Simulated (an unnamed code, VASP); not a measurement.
Two plane-wave programs on TaSi2

```
Ta Si
1.0
     4.78000    0.00000    0.00000
    -2.39000    4.13960    0.00000
     0.00000    0.00000    6.56400
Ta Si
3 6
Direct
  0.50000 0.00000 0.50000
  0.50000 0.50000 0.83333
  0.00000 0.50000 0.16667
  0.16665 0.33330 0.50000
  0.83335 0.16665 0.83333
  0.66670 0.83335 0.16667
  0.83335 0.66670 0.50000
  0.16665 0.83335 0.83333
  0.33330 0.16665 0.16667
```

Alike in both runs: task electric field gradients; functional RPBE; k mesh 8 × 8 × 5; occupations fermi-dirac, width 0.05 eV; no spin polarisation.

|  | VASP | unnamed code |
| --- | --- | --- |
| version | VASP 6.6.1 | unnamed code |
| potentials or method | VASP PAW PBE potentials, release 64 (Ta_pv, Si) | plane-wave PAW, scalar-relativistic |
| plane-wave cutoff (eV) | 520 | 420 |
| valence electrons in the cell | 57 | 63 |

The unnamed code gave:

```
pressure (GPa)                                                : 6.2
traceless stress, the component that is largest in VASP (GPa) : 1.59
rms of the force components (eV/Å)                            : 0.391
size of Vzz on the site where it differs most (V/Å²)          : 47.7
```

What did VASP give for the same quantities?

Pressure (GPa): 6.0; traceless stress, the component that is largest in VASP (GPa): 1.63; rms of the force components (eV/Å): 0.394; size of Vzz on the site where it differs most (V/Å²): 37.6.

VASP's potentials were made for PBE, not for RPBE. Atom by atom the forces differ by 0.003 eV/Å (rms over components). The functional is the same, so the differences come from potentials, cutoffs and numerics. VASP's potentials hold 57 valence electrons a cell and the unnamed code's 63, so a difference there can come from the potentials and not from the codes.

Neither program's run includes spin-orbit coupling.

How long it took:

|  | VASP | unnamed code |
| --- | --- | --- |
| wall time | not given | 176 s |
| run on | 1 core | 1 thread |
| processor | virtual AMD Turin | Arm Neoverse N1 |
| launch command | `mpirun -np 1 vasp_std > vasp.out` | `dft run input.yaml --threads 1 --pin off --max-ram 3072MiB --backend cpu --events-out ev --progress --plain --runs-dir out` |

Each run was timed once on a host shared with other jobs, which can slow it. A time includes anything else that the run computed. The unnamed code was a development build. These times show the scale of the cost.
